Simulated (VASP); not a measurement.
Wanted: the native input for a VASP 6.6.1 run.

```yaml
Task: single point
Functional: PBE
Dispersion: D3(BJ)
Potentials_or_basis: VASP PAW PBE potentials, release 64 (B, O)
Cutoff: 520 eV
k_mesh: 18 × 18 × 4
Occupations: gaussian, width 0.15 eV
Spin: no spin polarisation
Dipole_correction: no
Further_INCAR_settings: ALGO = Normal; EDIFF = 1e-06; NBANDS = 21
```

The structure of B2O lies in POSCAR:

```
B2O
1.0
    2.6592436964      0.0000000000      0.0000000000
   -1.3296218482      2.3029725959      0.0000000000
    0.0000000000      0.0000000000     10.1097858032
B O
4 2
Direct
    0.0000000000      0.0000000000      0.4099026039
    0.0000000000      0.0000000000      0.5900973961
    0.6666666667      0.3333333333      0.0098167991
    0.3333333333      0.6666666667      0.9901832009
    0.6666666667      0.3333333333      0.3525784977
    0.3333333333      0.6666666667      0.6474215023
```

This cell differs from its parent crystal: atoms shifted along a free coordinate.

One way to write it, as run:

INCAR

```
PREC = Accurate ; ENCUT = 520
EDIFF = 1E-6 ; ISMEAR = 0
SIGMA = 0.15 ; LREAL = F
LASPH = T ; NELM = 80
ALGO = Normal ; ISIF = 2
LWAVE = F ; LCHARG = F
GGA = PE ; IVDW = 12
NBANDS = 21
```

KPOINTS

```
regular mesh
0
Gamma
  18 18 4
```

Potentials or basis: VASP PAW PBE potentials, release 64 (B, O).

Run with:

```console
$ cat potpaw_PBE.64/B/POTCAR potpaw_PBE.64/O/POTCAR > POTCAR
$ mpirun -np 1 vasp_std > vasp.out
```

It gave:

```yaml
Pressure: -8.0 GPa
Largest_force: 0.912 eV/Å
Band_gap_on_the_k_mesh: zero (bands 12 and 13 overlap by 3.40 eV)
Dispersion_energy_per_atom: -0.118 eV
```

Caveat: the cell differs from its parent crystal (atoms shifted along a free coordinate); the cell stands under tension.

Wall time 3.7 min on 1 thread of Intel Xeon 8481C (shared host), peak memory 0.27 GiB.
